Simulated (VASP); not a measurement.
The system is Al2Ru.

```xyz
3
Lattice="-1.5808 1.5970 4.2558 1.5464 -1.5467 4.2245 1.5614 1.5274 -4.2372" Properties=species:S:1:pos:R:3 pbc="T T T"
Al    0.0809   -0.0211    5.5438
Al    0.1119   -0.0253    2.7569
Ru    0.0212    0.0409   -0.1098
```

Base run:

| Property | Result |
| --- | --- |
| Program | VASP 6.6.1 |
| Functional | PBEsol |
| Potentials or basis | VASP PAW PBE potentials, release 64 (Al, Ru_pv) |
| Cutoff | 520 eV |
| k mesh | 6 × 6 × 8 |
| Occupations | gaussian, width 0.1 eV |
| Spin | no spin polarisation |

Its results: band gap on the k mesh 0.03 eV, indirect (least direct gap 0.43 eV); pressure -0.4 GPa; largest force 1.067 eV/Å.

Q: The run is repeated on the same cell with these changes: k mesh from 6 × 6 × 8 to 4 × 4 × 4. What comes out?

A: Band gap on the k mesh 0.17 eV, indirect (least direct gap 0.39 eV); pressure -0.4 GPa; largest force 1.033 eV/Å.

Caveats: some runs use coarse meshes; the PAW data sets were made with another functional, which shifts forces and pressure a little.

A k mesh can miss the band edges.

Of two timed runs behind this (PBEsol single point; inputs of 3 atoms), the shorter needed 15 s of wall time and the longer 2.1 min, on one MPI rank of Intel Xeon 6975P-C (Granite Rapids) or Intel Xeon Platinum 8259CL (Skylake/Cascade Lake). Launch command: `mpirun -np 1 vasp_std > vasp.out`. The hosts were shared with other jobs, which can slow a run.
